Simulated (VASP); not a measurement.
Here is a VASP 6.6.1 calculation.

INCAR

```
PREC = Accurate
ENCUT = 500
EDIFF = 1E-6
ISMEAR = 0
SIGMA = 0.15
LREAL = F
LASPH = T
NELM = 120
ALGO = Normal
ISIF = 2
LWAVE = F
LCHARG = F
GGA = PE
NBANDS = 24
GGA_COMPAT = F
```

File KPOINTS:

```
Automatic mesh
0
Gamma
  4 4 4
```

POSCAR

```
WS3
1.0
   -2.4052902054      2.4052902054      2.7751728934
    2.4052902054     -2.4052902054      2.7751728934
    2.4052902054      2.4052902054     -2.7751728934
W S
1 3
Direct
    0.0000000000      0.0000000000      0.0000000000
    0.5000000000      0.0000000000      0.5000000000
    0.0000000000      0.5000000000      0.5000000000
    0.5000000000      0.5000000000      0.0000000000
```

Potentials or basis: VASP PAW PBE potentials, release 64 (W_sv, S).

Launch:

```bash
$ cat potpaw_PBE.64/W_sv/POTCAR potpaw_PBE.64/S/POTCAR > POTCAR
$ mpirun -np 1 vasp_std > vasp.out
```

(1) Predict the band gap on the k mesh.

(2) What does it give for the pressure?

Results:

(1) zero (bands 16 and 17 overlap by 0.90 eV).

(2) 0.6 GPa.

Caveat: the k points lie up to 0.43 Å⁻¹ apart, too coarse for converged energies and pressures of a metal; spin-orbit coupling is left out, which moves the levels of the heavy elements.

Cost: the PBE single point behind this (4 atoms in its input) needed 25 s of wall time on one MPI rank of Intel Xeon 8259CL. The host was shared with other jobs, which can slow a run.
